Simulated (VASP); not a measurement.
Here is a VASP 6.6.1 calculation.

Contents of INCAR:

```
PREC = Accurate ; ENCUT = 500
EDIFF = 1E-6 ; ISMEAR = 0
SIGMA = 0.1 ; LREAL = False
LASPH = True ; NELM = 120
ALGO = Normal ; ISIF = 2
LWAVE = False ; LCHARG = True
GGA = PS ; LELF = True
LVHAR = True ; NBANDS = 12
GGA_COMPAT = False
```

Contents of KPOINTS:

```
regular mesh
0
Gamma
  20 20 20
```

POSCAR

```
Cr
1.0
    0.0000000000      1.7890535135      1.7890535135
    1.7890535135      0.0000000000      1.7890535135
    1.7890535135      1.7890535135      0.0000000000
Cr
1
Direct
    0.0000000000      0.0000000000      0.0000000000
```

Potentials or basis: VASP PAW PBE potentials, release 64 (Cr_pv).

Launch:

```bash
$ cat potpaw_PBE.64/Cr_pv/POTCAR > POTCAR
$ mpirun -np 1 vasp_std > vasp.out
```

Problem. What does it give for the band gap on the k mesh?

Solution. Zero (band 6 reaches 13.31 eV, above the bottom of band 7 at 10.23 eV).

Problem. Estimate the pressure.

Solution. -0.6 GPa.

Caveat: the PAW data sets were made with another functional, which shifts forces and pressure a little; the run has no spin polarisation. Spin polarisation is off, so any magnetic state and its effect on volume and gap are missing.

Time and hardware: the PBEsol single point behind this needed 37 s on one MPI rank of Intel Xeon 8259CL. The host was shared with other jobs, which can slow a run.
